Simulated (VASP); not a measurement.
Ca2H3Br, 6 atoms in the cell. Symmetry: P-3m1, No. 164, trigonal system. The conventional cell has a = 3.903 Å, b = 3.903 Å, c = 6.854 Å, α = 90.00°, β = 90.00°, γ = 120.00°. Ca (site symmetry 3m) has 7 H at 2.27 to 2.59 Å and 3 Br at 3.12 Å within 3.2 Å. H (site symmetry 3m) has 4 Ca at 2.27 to 2.30 Å and 6 H at 2.48 to 3.05 Å within 3.1 Å. H (site symmetry -3m) has 6 H at 2.48 Å and 6 Ca at 2.59 Å and 2 Br at 3.43 Å within 3.5 Å. Within 4.1 Å of Br (site symmetry -3m) lie 6 Ca at 3.12 Å and 8 H at 3.29 to 3.43 Å and 6 Br at 3.90 Å. 

- Program: VASP 6.6.1
- Task: relaxation of cell and atoms
- Functional: PBE
- Potentials or basis: VASP PAW PBE potentials, release 64 (Ca_sv, H, Br)
- Cutoff: 600 eV
- k mesh: 9 × 9 × 4
- Occupations: gaussian, width 0.02 eV
- Spin: no spin polarisation
- Dipole correction: no
- Further INCAR settings: ALGO = Fast; EDIFF = 1e-06; IBRION = 2; EDIFFG = -0.01; NSW = 100; ISIF = 3

Potentials or basis: VASP PAW PBE potentials, release 64 (Ca_sv, H, Br).

Run with:

```sh
$ cat potpaw_PBE.64/Ca_sv/POTCAR potpaw_PBE.64/H/POTCAR potpaw_PBE.64/Br/POTCAR > POTCAR
$ mpirun -np 1 vasp_std > vasp.out
```

Hardware: 1 thread of Intel(R) Xeon(R) 6975P-C (Granite Rapids) (shared host).

Question: Estimate the wall time of this run.

Answer: Wall time 4.1 min on 1 thread of Intel(R) Xeon(R) 6975P-C (Granite Rapids), with other jobs on the host, peak memory 0.3 GiB. Counts: scf iterations 92, k points 43, ion steps 10.
